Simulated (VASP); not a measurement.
A run of VASP 6.6.1 is set up as follows.

Contents of INCAR:

```
PREC = Accurate ; ENCUT = 520
EDIFF = 1E-6 ; ISMEAR = -1
SIGMA = 0.3 ; LREAL = F
LASPH = T ; NELM = 120
ALGO = Normal ; ISIF = 2
LWAVE = F ; LCHARG = F
GGA = PE ; NBANDS = 60
GGA_COMPAT = F
```

The input KPOINTS:

```
regular mesh
0
Gamma
  2 2 2
```

The input POSCAR:

```
CaF2
1.0
    5.2812000000      0.0000000000      0.0000000000
    0.0000000000      5.2812000000      0.0000000000
    0.0000000000      0.0000000000      5.2812000000
Ca F
4 8
Direct
   -0.0590206771      0.1253881694     -0.0891653412
    0.3826403090      0.6107702795      0.0980080285
    0.4200371128      0.0841096720      0.4952851625
   -0.1541695069      0.5973831705      0.5010793002
    0.1021358782      0.3999848519      0.2124517155
    0.5676361433      0.8762781186      0.7977164281
    0.6853177308      0.8979209271      0.2815837310
    0.2425017042      0.3749526623      0.7568355677
    0.6726312202      0.2812807695      0.7198553359
    0.1296864349      0.9292585019      0.2506059229
    0.1198401878      0.7850867227      0.7244186927
    0.5879913656      0.3506210710      0.2665303340
```

Potentials or basis: VASP PAW PBE potentials, release 64 (Ca_sv, F).

The run is started by

```console
$ cat potpaw_PBE.64/Ca_sv/POTCAR potpaw_PBE.64/F/POTCAR > POTCAR
$ mpirun -np 1 vasp_std > vasp.out
```

Q: Estimate the largest force.

A: 5.204 eV/Å.

Q: Predict the band gap on the k mesh.

A: 6.66 eV.

Q: Estimate the pressure.

A: 24.6 GPa.

Stress tensor (GPa, compression positive):
```
27.68 -2.13  5.21
-2.13 26.43 -5.68
 5.21 -5.68 19.72
```

Caveat: the k points lie up to 0.59 Å⁻¹ apart; the atoms stand as in a frame of molecular dynamics; so wide a smearing shifts energies and pressures; forces of over 1 eV/Å act on the atoms, so gaps and moduli don't describe the material at rest.

Timing: the PBE single point behind this (12 atoms in its input) needed 3.5 min on one MPI rank of Intel Xeon 8259CL. The host was shared with other jobs, which can slow a run.
